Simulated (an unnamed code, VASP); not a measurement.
CeO2: VASP beside the unnamed code

```
CELL_PARAMETERS angstrom
0.00000 2.64759 2.64759
2.64759 0.00000 2.64759
2.64759 2.64759 0.00000
ATOMIC_POSITIONS crystal
Ce 0.00000 0.00000 0.00000
O 0.25000 0.25000 0.25000
O 0.75000 0.75000 0.75000
```

Alike in both runs: task single point; functional PBE; k mesh 8 × 8 × 8; occupations gaussian, width 0.02 eV; no spin polarisation.

|  | VASP | unnamed code |
| --- | --- | --- |
| version | VASP 6.6.1 | unnamed code |
| potentials or method | VASP PAW PBE potentials, release 64 (Ce, O), cutoff 520 eV | scalar-relativistic, all-electron LAPW |

|  | VASP | unnamed code | unnamed code less VASP |
| --- | --- | --- | --- |
| gap on the k mesh at the Fermi level (eV) | 2.14 | 2.20 | +0.060 |
| least direct gap on the mesh (eV) | 2.27 | 2.33 | +0.063 |
| pressure (GPa) | 20.2 | 20.3 | +0.13 |

The unnamed code ran all-electron here, and VASP with PAW potentials.

Neither program's run includes spin-orbit coupling.

Cost of the runs:

- unnamed code: 17 s of wall time on 1 thread of an AMD EPYC 7R43 (Zen 3), started by `dft run input.yaml --threads 1 --pin off --max-ram 3072MiB --backend cpu --events-out ev --progress --plain --runs-dir out`.

Each run was timed once on a host shared with other jobs, which can slow it. A time includes anything else that the run computed. The unnamed code was a development build.
